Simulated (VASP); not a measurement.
# Al7N (P-62m) in VASP: a series of runs

Al7N is run at these levels: PBE; tasks: single point.

Program: VASP 6.6.1. These are calculated values, not measurements. Logs are shortened: lines on timing, memory, paths and dates and some standing lists are left out, and cuts for length are marked.

## 1. The cell of the first run

Symmetry: P-62m, No. 189, hexagonal system. Conventional cell: a = 4.852 Å, b = 4.852 Å, c = 7.458 Å, α = 90.00°, β = 90.00°, γ = 120.00°. Within 3.6 Å of Al (site symmetry m2m) lie 10 Al at 2.63 to 3.59 Å. Within 3.7 Å of Al (site symmetry -6) lie 9 Al at 2.80 to 3.31 Å and 3 N at 2.80 Å. Al (site symmetry 3m) has 1 N at 1.77 Å within 2.4 Å. Within 2.4 Å of N (site symmetry -62m) lie 2 Al at 1.77 Å.

The cell was generated, and may not be a known phase.

## 2. Single point, PBE

INCAR

```
SYSTEM = Al7N
ALGO = Normal
EDIFF = 1E-6
ENCUT = 600
GGA = PE
GGA_COMPAT = .FALSE.
ISIF = 2
ISMEAR = 0
LASPH = .TRUE.
LCHARG = .FALSE.
LREAL = .FALSE.
LWAVE = .FALSE.
NBANDS = 23
NELM = 120
PREC = Accurate
SIGMA = 0.2
```

KPOINTS

```
k-points
0
G
  5 5 2
  0 0 0
```

POSCAR

```
Al7N
1.0
    4.8515341285     -0.0000000033      0.0000000000
   -2.4257670613      4.2015518042      0.0000000000
    0.0000000000      0.0000000000      7.4582625881
Al N
7 1
Direct
    0.6196709671      0.0000000000      0.5000000000
    0.0000000000      0.6196709671      0.5000000000
    0.3803290329      0.3803290329      0.5000000000
    0.3333333333      0.6666666667      0.0000000000
    0.6666666667      0.3333333333      0.0000000000
    0.0000000000      0.0000000000      0.7623486318
    0.0000000000      0.0000000000      0.2376513682
    0.0000000000      0.0000000000      0.0000000000
```

Potentials or basis: VASP PAW PBE potentials, release 64 (Al, N).

Command:

```sh
cat potpaw_PBE.64/Al/POTCAR potpaw_PBE.64/N/POTCAR > POTCAR
mpirun -np 1 vasp_std > vasp.out
```

OUTCAR:

```text
SYSTEM = Al7N
   EDIFF = 1E-6
   ENCUT = 600
   GGA = PE
   ISIF = 2
   ISMEAR = 0
   LASPH = .TRUE.
   LREAL = .FALSE.
   NELM = 120
   PREC = Accurate

 ion  position               nearest neighbor table
   1  0.620  0.000  0.500-   3 2.63   3 2.63   2 2.63   2 2.63   6 2.69   7 2.69   2 3.20   3 3.20

   2  0.000  0.620  0.500-   1 2.63   3 2.63   1 2.63   3 2.63   6 2.69   7 2.69   3 3.20   1 3.20

   3  0.380  0.380  0.500-   1 2.63   1 2.63   2 2.63   2 2.63   6 2.69   7 2.69   2 3.20   1 3.20

   4  0.333  0.667  0.000-   5 2.80   5 2.80   5 2.80   7 3.31   6 3.31   7 3.31   6 3.31   7 3.31
                             6 3.31
   5  0.667  0.333  0.000-   4 2.80   4 2.80   4 2.80   7 3.31   6 3.31   6 3.31   7 3.31   6 3.31
                             7 3.31
   6  0.000  0.000  0.762-   8 1.77   2 2.69   3 2.69   1 2.69   5 3.31   4 3.31   4 3.31   5 3.31
                             5 3.31   4 3.31
   7  0.000  0.000  0.238-   8 1.77   2 2.69   3 2.69   1 2.69   5 3.31   4 3.31   4 3.31   5 3.31
                             5 3.31   4 3.31
   8  0.000  0.000  0.000-   6 1.77   7 1.77

  LATTYP: Found a hexagonal cell.
 ALAT       =     4.8515341285
 C/A-ratio  =     1.5372998294

  Lattice vectors:

 A1 = (   4.8515341285,  -0.0000000033,   0.0000000000)
 A2 = (  -2.4257670613,   4.2015518042,   0.0000000000)
 A3 = (   0.0000000000,   0.0000000000,   7.4582625881)

Analysis of symmetry for initial positions (statically):
=====================================================================
 Subroutine PRICEL returns:
 Original cell was already a primitive cell.

 Routine SETGRP: Setting up the symmetry group for a
 hexagonal supercell.

 Subroutine GETGRP returns: Found 12 space group operations
 (whereof 12 operations were pure point group operations)
 out of a pool of 24 trial point group operations.

The static configuration has the point symmetry D_3h.

Analysis of symmetry for dynamics (positions and initial velocities):
=====================================================================
 Subroutine PRICEL returns:
 Original cell was already a primitive cell.

 Routine SETGRP: Setting up the symmetry group for a
 hexagonal supercell.

 Subroutine GETGRP returns: Found 12 space group operations
 (whereof 12 operations were pure point group operations)
 out of a pool of 24 trial point group operations.

The dynamic configuration has the point symmetry D_3h.

 Subroutine INISYM returns: Found 12 space group operations
 (whereof 12 operations are pure point group operations),
 and found     1 'primitive' translations

----------------------------------------------------------------------------------------

                                     Primitive cell

  volume of cell :     152.0290

  direct lattice vectors                    reciprocal lattice vectors
     4.851534128 -0.000000003  0.000000000     0.206120368  0.119003650  0.000000000
    -2.425767061  4.201551804  0.000000000     0.000000000  0.238007300  0.000000000
     0.000000000  0.000000000  7.458262588     0.000000000  0.000000000  0.134079484

  length of vectors
     4.851534128  4.851534128  7.458262588     0.238007300  0.238007300  0.134079484

  position of ions in fractional coordinates (direct lattice)
     0.619670967  0.000000000  0.500000000
     0.000000000  0.619670967  0.500000000
     0.380329033  0.380329033  0.500000000
     0.333333333  0.666666667  0.000000000
     0.666666667  0.333333333  0.000000000
     0.000000000  0.000000000  0.762348632
     0.000000000  0.000000000  0.237651368
     0.000000000  0.000000000  0.000000000

  ion indices of the primitive-cell ions
   primitive index   ion index
                 1           1
                 2           2
                 3           3
                 4           4
                 5           5
                 6           6
                 7           7
                 8           8

----------------------------------------------------------------------------------------

 KPOINTS: k-points

Automatic generation of k-mesh.
 Grid dimensions read from file:
 generate k-points for:    5    5    2

 Generating k-lattice:

  Cartesian coordinates                     Fractional coordinates (reciprocal lattice)
     0.041224074  0.023800730  0.000000000     0.200000000  0.000000000  0.000000000
     0.000000000  0.047601460  0.000000000     0.000000000  0.200000000  0.000000000
     0.000000000  0.000000000  0.067039742     0.000000000  0.000000000  0.500000000

  Length of vectors
     0.047601460  0.047601460  0.067039742

  Shift w.r.t. Gamma in fractional coordinates (k-lattice)
     0.000000000  0.000000000  0.000000000

 Subroutine IBZKPT returns following result:
 ===========================================

 Found     10 irreducible k-points:

 Following reciprocal coordinates:
            Coordinates               Weight
  0.000000  0.000000  0.000000      1.000000
[... 92 lines left out ...]
     22       8.9236      0.00000
     23       9.0719      0.00000

 k-point     2 :       0.2000    0.0000    0.0000
  band No.  band energies     occupation
      1      -9.1095      2.00000
      2      -3.5408      2.00000
      3      -1.2303      2.00000
      4      -0.5676      2.00000
      5       1.1938      2.00000
      6       1.4463      2.00000
[... 15 lines left out ...]
     22       9.9798      0.00000
     23      10.2396      0.00000

 k-point     3 :       0.4000    0.0000    0.0000
  band No.  band energies     occupation
      1      -9.0397      2.00000
      2      -2.6316      2.00000
      3      -1.3406      2.00000
      4      -0.8855      2.00000
      5      -0.4248      2.00000
      6       1.0843      2.00000
[... 15 lines left out ...]
     22      10.3267      0.00000
     23      10.9549      0.00000

 k-point     4 :       0.2000    0.2000    0.0000
  band No.  band energies     occupation
      1      -9.0534      2.00000
      2      -2.9285      2.00000
      3      -0.9628      2.00000
      4      -0.8695      2.00000
      5       0.1020      2.00000
      6       0.3509      2.00000
[... 15 lines left out ...]
     22      10.1740      0.00000
     23      10.3290      0.00000

 k-point     5 :       0.4000    0.2000    0.0000
  band No.  band energies     occupation
      1      -9.0181      2.00000
      2      -1.7878      2.00000
      3      -1.7424      2.00000
      4      -0.7686      2.00000
      5      -0.3894      2.00000
      6      -0.3786      2.00000
[... 15 lines left out ...]
     22      10.3401      0.00000
     23      10.8883      0.00000

 k-point     6 :       0.0000    0.0000    0.5000
  band No.  band energies     occupation
      1      -9.1463      2.00000
      2      -3.9892      2.00000
      3      -0.8980      2.00000
      4      -0.3502      2.00000
      5       1.8011      2.00000
      6       1.8011      2.00000
[... 15 lines left out ...]
     22       9.9954      0.00000
     23      10.3640      0.00000

 k-point     7 :       0.2000    0.0000    0.5000
  band No.  band energies     occupation
      1      -9.1052      2.00000
      2      -3.6684      2.00000
      3      -1.0375      2.00000
      4      -0.3243      2.00000
      5       1.3027      2.00000
      6       1.4041      2.00000
[... 15 lines left out ...]
     22       9.4167      0.00000
     23      10.0092      0.00000

 k-point     8 :       0.4000    0.0000    0.5000
  band No.  band energies     occupation
      1      -9.0367      2.00000
      2      -2.7485      2.00000
      3      -1.2566      2.00000
      4      -1.0825      2.00000
      5       0.1651      2.00000
      6       1.1078      2.00000
[... 15 lines left out ...]
     22       9.7830      0.00000
     23      11.2356      0.00000

 k-point     9 :       0.2000    0.2000    0.5000
  band No.  band energies     occupation
      1      -9.0502      2.00000
      2      -3.0421      2.00000
      3      -1.1342      2.00000
      4      -0.4896      2.00000
      5       0.5660      2.00000
      6       0.5688      2.00000
[... 15 lines left out ...]
     22       9.8005      0.00000
     23      10.8472      0.00000

 k-point    10 :       0.4000    0.2000    0.5000
  band No.  band energies     occupation
      1      -9.0155      2.00000
      2      -2.1303      2.00000
      3      -1.3683      2.00000
      4      -1.0676      2.00000
      5      -0.1539      2.00000
      6      -0.0729      2.00000
[... 15 lines left out ...]
     22      11.0539      0.00000
     23      11.0642      0.00000

------------------------ aborting loop because EDIFF is reached ----------------------------------------

  FORCE on cell =-STRESS in cart. coord.  units (eV):
  Direction    XX          YY          ZZ          XY          YZ          ZX
  --------------------------------------------------------------------------------------
  -------------------------------------------------------------------------------------
  Total        0.0232465      0.0232465      0.1626978      0.0000000      0.0000000      0.0000000
  in kB        0.2449860      0.2449860      1.7146119      0.0000000      0.0000000      0.0000000
  external PRESSURE =       0.7348613 kB  Pullay stress =       0.0000000 kB

 VOLUME and BASIS-vectors are now :
 -----------------------------------------------------------------------------
  energy-cutoff  :      600.00
  volume of cell :      152.03
      direct lattice vectors                 reciprocal lattice vectors
     4.851534128 -0.000000003  0.000000000     0.206120368  0.119003650  0.000000000
    -2.425767061  4.201551804  0.000000000     0.000000000  0.238007300  0.000000000
     0.000000000  0.000000000  7.458262588     0.000000000  0.000000000  0.134079484

 POSITION                                       TOTAL-FORCE (eV/Angst)
 -----------------------------------------------------------------------------------
      3.00635     -0.00000      3.72913         0.003138     -0.000000     -0.000000
     -1.50318      2.60358      3.72913        -0.001569      0.002718     -0.000000
      0.92259      1.59797      3.72913        -0.001569     -0.002718      0.000000
      0.00000      2.80103      0.00000         0.000000      0.000000      0.000000
      2.42577      1.40052      0.00000         0.000000     -0.000000      0.000000
      0.00000      0.00000      5.68580         0.000000     -0.000000     -0.010564
      0.00000      0.00000      1.77247         0.000000      0.000000      0.010564
      0.00000      0.00000      0.00000         0.000000      0.000000      0.000000
 -----------------------------------------------------------------------------------
    total drift:                                0.000000      0.000000      0.000000

  FREE ENERGIE OF THE ION-ELECTRON SYSTEM (eV)
  ---------------------------------------------------
  free  energy   TOTEN  =       -31.4221729307 eV

  energy  without entropy=      -31.3416156185  energy(sigma->0) =      -31.38189427
```

Run time: 97 s. Hardware: 1 thread of Intel Xeon 8481C, shared host; peak memory 0.29 GiB.

What came out:

```yaml
Free_energy: -31.4222 eV
Pressure: 0.1 GPa
Largest_force: 0.011 eV/Å
Band_gap_on_the_k_mesh: zero (bands 13 and 14 overlap by 0.62 eV)
```

Forces on the atoms (eV/Å):
```
Al   0.003  0.000  0.000
Al  -0.002  0.003  0.000
Al  -0.002 -0.003  0.000
Al   0.000  0.000  0.000
Al   0.000  0.000  0.000
Al   0.000  0.000 -0.011
Al   0.000  0.000  0.011
N    0.000  0.000  0.000
```

Stress tensor (GPa, compression positive):
```
0.02 0.00 0.00
0.00 0.02 0.00
0.00 0.00 0.17
```

Levels at points of the mesh, in eV from the Fermi level:
```tsv
k point	band 9	band 10	band 11	band 12	band 13	band 14	band 15	band 16	band 17	band 18
(0.00, 0.00, 0.00)	-1.75	-1.47	-1.47	-0.86	-0.86	0.49	0.49	0.92	1.00	1.17
(0.00, 0.00, 0.50)	-1.71	-1.69	-1.68	-0.67	-0.41	-0.41	-0.38	-0.38	0.57	2.09
```

Caveat: the k points lie up to 0.42 Å⁻¹ apart, too coarse for converged energies and pressures of a metal; semilocal functionals underestimate gaps, and a narrow one can read as zero.

## 3. Single point, PBE

This run uses another cell than the first one, of 17.64 Å³/atom.

INCAR

```
PREC = Accurate
ENCUT = 600
EDIFF = 1E-6
ISMEAR = 0
SIGMA = 0.2
LREAL = F
LASPH = T
NELM = 120
ALGO = Normal
ISIF = 2
LWAVE = F
LCHARG = F
GGA = PE
NBANDS = 23
GGA_COMPAT = F
```

KPOINTS

```
Automatic mesh
0
Gamma
  4 4 2
```

POSCAR

```
Al7N
1.0
    4.7735885191      0.0000000000      0.0000000000
   -2.3867942596      4.1340489248      0.0000000000
    0.0000000000      0.0000000000      7.1509954007
Al N
7 1
Direct
    0.6664404521      0.0000000000      0.6992613683
    0.0000000000      0.6664404521      0.6992613683
    0.3335595479      0.3335595479      0.6992613683
    0.6664404521      0.0000000000      0.3007386317
    0.0000000000      0.6664404521      0.3007386317
    0.3335595479      0.3335595479      0.3007386317
    0.0000000000      0.0000000000      0.0000000000
    0.0000000000      0.0000000000      0.5000000000
```

Potentials or basis: VASP PAW PBE potentials, release 64 (Al, N).

Command:

```sh
cat potpaw_PBE.64/Al/POTCAR potpaw_PBE.64/N/POTCAR > POTCAR
mpirun -np 1 vasp_std > vasp.out
```

It took 52 s on 1 thread of Intel Xeon 8481C, shared host; peak memory 0.29 GiB.

Results (log left out):

| Item | Value |
| --- | --- |
| Free energy | -33.4895 eV |
| Pressure | 0.2 GPa |
| Largest force | 0.030 eV/Å |
| Band gap on the k mesh | zero (bands 13 and 14 overlap by 0.40 eV) |

Forces on the atoms (eV/Å):
```
Al   0.024  0.000 -0.018
Al  -0.012  0.021 -0.018
Al  -0.012 -0.021 -0.018
Al   0.024  0.000  0.018
Al  -0.012  0.021  0.018
Al  -0.012 -0.021  0.018
Al   0.000  0.000  0.000
N    0.000  0.000  0.000
```

Stress tensor (GPa, compression positive):
```
 0.45  0.00  0.00
 0.00  0.45  0.00
 0.00  0.00 -0.34
```

Levels at points of the mesh, in eV from the Fermi level:
```csv
k point,band 9,band 10,band 11,band 12,band 13,band 14,band 15,band 16,band 17,band 18
"(0.00, 0.00, 0.00)",-1.55,-1.53,-0.83,-0.42,-0.42,-0.27,-0.27,0.09,0.43,1.43
"(0.50, 0.00, 0.00)",-3.27,-1.74,-1.62,-1.10,-1.05,-0.02,1.61,1.92,3.36,3.38
"(0.00, 0.00, 0.50)",-1.43,-1.39,-1.39,-1.24,-1.24,-0.16,0.28,0.28,1.52,1.75
"(0.50, 0.00, 0.50)",-3.22,-2.94,-2.42,-0.40,-0.27,0.33,1.33,2.21,2.96,3.12
```

Caveat: the k points lie up to 0.44 Å⁻¹ apart; semilocal functionals underestimate gaps, and a narrow one can read as zero.

## 4. Single point, PBE

This run uses another cell than the first one, of 17.79 Å³/atom.

INCAR

```
ALGO = Normal
EDIFF = 1E-6
ENCUT = 600
GGA = PE
GGA_COMPAT = False
ISIF = 2
ISMEAR = 0
LASPH = True
LCHARG = True
LELF = True
LREAL = False
LVHAR = True
LWAVE = False
NBANDS = 23
NELM = 120
PREC = Accurate
SIGMA = 0.2
```

KPOINTS

```
k-points
0
Gamma
  3 3 3
```

POSCAR

```
Al7N
1.0
    4.8400375998     -0.0000000025      0.0000000000
   -2.4200187978      4.1915955179      0.0000000000
    0.0000000000      0.0000000000      7.0148208442
Al N
7 1
Direct
    0.6681043901      0.0000000000      0.8070005116
    0.0000000000      0.6681043901      0.8070005116
    0.3318956099      0.3318956099      0.8070005116
    0.6681043901      0.0000000000      0.1929994884
    0.0000000000      0.6681043901      0.1929994884
    0.3318956099      0.3318956099      0.1929994884
    0.0000000000      0.0000000000      0.5000000000
    0.0000000000      0.0000000000      0.0000000000
```

Command:

```sh
cat potpaw_PBE.64/Al/POTCAR potpaw_PBE.64/N/POTCAR > POTCAR
mpirun -np 1 vasp_std > vasp.out
```

It took 32 s on 1 thread of Intel Xeon 8481C, shared host; peak memory 0.27 GiB.

It converged, with:

```yaml
Free_energy: -34.1224 eV
Pressure: 0.0 GPa
Largest_force: 0.026 eV/Å
Band_gap_on_the_k_mesh: 0.10 eV
```

Forces in eV/Å, atoms in the order of the input:
```
Al   0.025  0.000 -0.009
Al  -0.012  0.021 -0.009
Al  -0.012 -0.021 -0.009
Al   0.025  0.000  0.009
Al  -0.012  0.021  0.009
Al  -0.012 -0.021  0.009
Al   0.000  0.000  0.000
N    0.000  0.000  0.000
```

Stress tensor (GPa, compression positive):
```
 0.30  0.00  0.00
 0.00  0.30  0.00
 0.00  0.00 -0.49
```

Levels at points of the mesh, in eV from the valence-band top:
```tsv
k point	band 10	band 11	band 12	band 13	band 14	band 15	band 16	band 17
(0.00, 0.00, 0.00)	-1.21	-0.12	0.00	0.00	0.10	0.10	0.68	0.93
```

Caveat: the k points lie up to 0.50 Å⁻¹ apart. A k mesh can miss the band edges.

## 5. Single point, PBE

This run uses another cell than the first one, of 16.68 Å³/atom.

INCAR

```
SYSTEM = Al7N
PREC     = Accurate       ! precision mode
ENCUT    = 600            ! plane-wave cutoff, eV
EDIFF    = 1E-6           ! SCF threshold, eV
ISMEAR   = 0              ! smearing method
SIGMA    = 0.2            ! smearing width, eV
LREAL    = .False.        ! projectors in reciprocal space
LASPH    = .True.         ! aspherical terms in the spheres
NELM     = 120            ! most SCF steps
ALGO     = Normal         ! electronic algorithm
ISIF     = 2              ! what is computed and relaxed
LWAVE    = .False.        ! write WAVECAR
LCHARG   = .False.        ! write CHGCAR
GGA      = PE             ! functional
NBANDS   = 23             ! bands
GGA_COMPAT= .False.
```

KPOINTS

```
regular mesh
0
Gamma
  3 3 4
  0 0 0
```

POSCAR

```
Al7N
1.0
    5.7237834849      0.0000000000      0.0000000000
   -2.8618917424      4.9569419037      0.0000000000
    0.0000000000      0.0000000000      4.7045354454
Al N
7 1
Direct
    0.6711017740      0.0000000000      0.0000000000
    0.0000000000      0.6711017740      0.0000000000
    0.3288982260      0.3288982260      0.0000000000
    0.4731772146      0.0000000000      0.5000000000
    0.0000000000      0.4731772146      0.5000000000
    0.5268227854      0.5268227854      0.5000000000
    0.0000000000      0.0000000000      0.5000000000
    0.0000000000      0.0000000000      0.0000000000
```

Command:

```sh
cat potpaw_PBE.64/Al/POTCAR potpaw_PBE.64/N/POTCAR > POTCAR
mpirun -np 1 vasp_std > vasp.out
```

Wall time 66 s (1 thread of Intel Xeon 8481C, shared host); peak memory 0.29 GiB.

Results (log left out):

```
Free energy            : -34.5868 eV
Pressure               : 0.1 GPa
Largest force          : 0.043 eV/Å
Band gap on the k mesh : zero (bands 13 and 14 overlap by 1.52 eV)
```

Forces in eV/Å, atoms in the order of the input:
```
Al   0.016  0.000  0.000
Al  -0.008  0.014  0.000
Al  -0.008 -0.014  0.000
Al   0.043  0.000  0.000
Al  -0.021  0.037  0.000
Al  -0.021 -0.037  0.000
Al   0.000  0.000  0.000
N    0.000  0.000  0.000
```

Stress tensor (GPa, compression positive):
```
 0.17  0.00  0.00
 0.00  0.17  0.00
 0.00  0.00 -0.07
```

Levels at points of the mesh, in eV from the Fermi level:
| k point | band 10 | band 11 | band 12 | band 13 | band 14 | band 15 | band 16 | band 17 |
| --- | --- | --- | --- | --- | --- | --- | --- | --- |
| (0.00, 0.00, 0.00) | -2.03 | -2.03 | -1.79 | -0.58 | 0.68 | 0.68 | 2.39 | 2.53 |
| (0.00, 0.00, 0.50) | -2.77 | -2.65 | -2.57 | -2.57 | -1.18 | 0.35 | 2.07 | 2.07 |

Caveat: the k points lie up to 0.42 Å⁻¹ apart, too coarse for converged energies and pressures of a metal.

## 6. The runs side by side

| cell | k mesh | gap on the mesh (eV) | pressure (GPa) | largest force (eV/Å) |
| --- | --- | --- | --- | --- |
| a = 4.852, b = 4.852, c = 7.458 Å, angles 90.0, 90.0, 120.0°, 8 atoms, atomic positions A | 5 × 5 × 2 | none | 0.1 | 0.01 |
| a = 4.774, b = 4.774, c = 7.151 Å, angles 90.0, 90.0, 120.0°, 8 atoms, atomic positions B | 4 × 4 × 2 | none | 0.2 | 0.03 |
| a = 4.840, b = 4.840, c = 7.015 Å, angles 90.0, 90.0, 120.0°, 8 atoms, atomic positions C | 3 × 3 × 3 | 0.10 | 0.0 | 0.03 |
| a = 5.724, b = 5.724, c = 4.705 Å, angles 90.0, 90.0, 120.0°, 8 atoms, atomic positions D | 3 × 3 × 4 | none | 0.1 | 0.04 |

Alike in all rows: task single point; level PBE; potentials or basis VASP PAW PBE potentials, release 64 (Al, N); no spin polarisation; cutoff (eV) 600; smearing gaussian 0.2 eV.

Caveats: all runs use coarse meshes; semilocal functionals underestimate gaps, and a narrow one can read as zero (at least some runs).

Total energies depend on the potentials used, so only differences within one code and one set of settings carry meaning.
